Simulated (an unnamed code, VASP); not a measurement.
One calculation of BiCl, two programs

```
Bi Cl
1.0
     1.66026    0.95855    8.11925
    -1.66026    0.95855    8.11925
     0.00000   -1.91711    8.11925
Bi Cl
2 2
Direct
  0.21683 0.21683 0.21683
  0.78317 0.78317 0.78317
  0.38830 0.38830 0.38830
  0.61170 0.61170 0.61170
```

Alike in both runs: task relaxation of cell and atoms; functional LDA; k mesh 9 × 9 × 9; occupations gaussian, width 0.1 eV; no spin polarisation.

|  | VASP | unnamed code |
| --- | --- | --- |
| version | VASP 6.6.1 | unnamed code |
| potentials or method | VASP PAW LDA potentials, release 64 (Bi_d, Cl), cutoff 600 eV | scalar-relativistic, plane waves, PAW |
| valence electrons in the cell | 44 | 44 |

|  | VASP | unnamed code | unnamed code less VASP |
| --- | --- | --- | --- |
| gap on the k mesh at the Fermi level, each at its own relaxed structure (eV) | none | none | - |
| relaxed volume (Å³/atom) | 26.41 | 26.31 | -0.107 |
| relaxed length of the cell vector where the two differ most in proportion (Å) | 9.689 | 9.601 | -0.0882 |

LDA's correlation is that of Perdew and Zunger in VASP and of Perdew and Wang (1992) in the unnamed code. A gap of «none» marks a metal or a gap that the smearing closes.

Spin-orbit coupling is off throughout. Noted on VASP's run: the volume moved by over 15 %.
